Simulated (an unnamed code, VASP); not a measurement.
**Zn2Pb: VASP beside the unnamed code**

```xyz
6
Lattice="3.0664 0.0000 0.0000 -1.5332 2.6556 0.0000 0.0000 0.0000 14.8986" Properties=species:S:1:pos:R:3 pbc="T T T"
Zn    0.0000    0.0000   10.6207
Zn    0.0000    0.0000    4.2780
Zn    0.0000    1.7704    6.3922
Zn    1.5332    0.8852    8.5064
Pb    0.0000    1.7704   13.2969
Pb    1.5332    0.8852    1.6017
```

Alike in both runs: task single point; functional PBE; k mesh 6 × 6 × 2; occupations gaussian, width 0.1 eV; no spin polarisation.

|  | VASP | unnamed code |
| --- | --- | --- |
| version | VASP 6.6.1 | unnamed code |
| potentials or method | VASP PAW PBE potentials, release 64 (Zn, Pb_d) | scalar-relativistic, plane waves, PAW |
| plane-wave cutoff (eV) | 520 | 420 |
| valence electrons in the cell | 76 | 76 |

```csv
,VASP,unnamed code,unnamed code less VASP
gap on the k mesh at the Fermi level (eV),none,none,-
pressure (GPa),5.2,5.1,-0.10
"traceless stress, the component that is largest in VASP (GPa)",-7.05,-7.09,-0.044
rms of the force components (eV/Å),0.161,0.163,+0.0025
```

Atom by atom the forces differ by 0.004 eV/Å (rms over components). A gap of «none» marks a metal or a gap that the smearing closes.

The k mesh is coarse, so the values compare programs but aren't converged. Spin-orbit coupling is off throughout.

Time and hardware:

- unnamed code: 10 s of wall time on 1 thread of an Arm Neoverse N1, started by `dft run input.yaml --threads 1 --pin off --max-ram 2560MiB --backend cpu --events-out ev --progress --plain --runs-dir out`.

Each run was timed once on a host shared with other jobs, which can slow it. A run may also have computed things that aren't shown. The unnamed code was a development build.
